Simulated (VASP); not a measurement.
A run of VASP 6.6.1:

File INCAR:

```
SYSTEM = FeGe
ALGO = Normal
EDIFF = 1E-6
ENCUT = 520
GGA = CA
ISIF = 2
ISMEAR = -1
ISPIN = 2
LASPH = .TRUE.
LCHARG = .TRUE.
LELF = .TRUE.
LMAXMIX = 4
LORBIT = 11
LREAL = .FALSE.
LVHAR = .TRUE.
LWAVE = .FALSE.
MAGMOM = 0 0 0 3 3 3
NBANDS = 46
NELM = 150
PREC = Accurate
SIGMA = 0.05
```

Contents of KPOINTS:

```
k-points
0
G
  6 6 7
  0 0 0
```

File POSCAR:

```
FeGe
1.0
    4.8685968017      0.0000000000      0.0000000000
   -2.4342984008      4.2163285110      0.0000000000
    0.0000000000      0.0000000000      3.8980144251
Ge Fe
3 3
Direct
    0.6666666667      0.3333333333      0.5000000000
    0.3333333333      0.6666666667      0.5000000000
    0.0000000000      0.0000000000      0.0000000000
    0.0000000000      0.5000000000      0.0000000000
    0.5000000000      0.5000000000      0.0000000000
    0.5000000000      0.0000000000      0.0000000000
```

Potentials or basis: VASP PAW LDA potentials, release 64 (Ge_d, Fe).

Command:

```console
$ cat potpaw_LDA.64/Ge_d/POTCAR potpaw_LDA.64/Fe/POTCAR > POTCAR
$ mpirun -np 1 vasp_std > vasp.out
```

Hardware: 1 thread of Intel Xeon 8259CL, on a shared host.

Estimate the wall time of this run.

It took 7.7 min on 1 thread of Intel Xeon 8259CL, on a shared host, peak memory 0.23 GiB. Counts: scf iterations 15, k points 28.
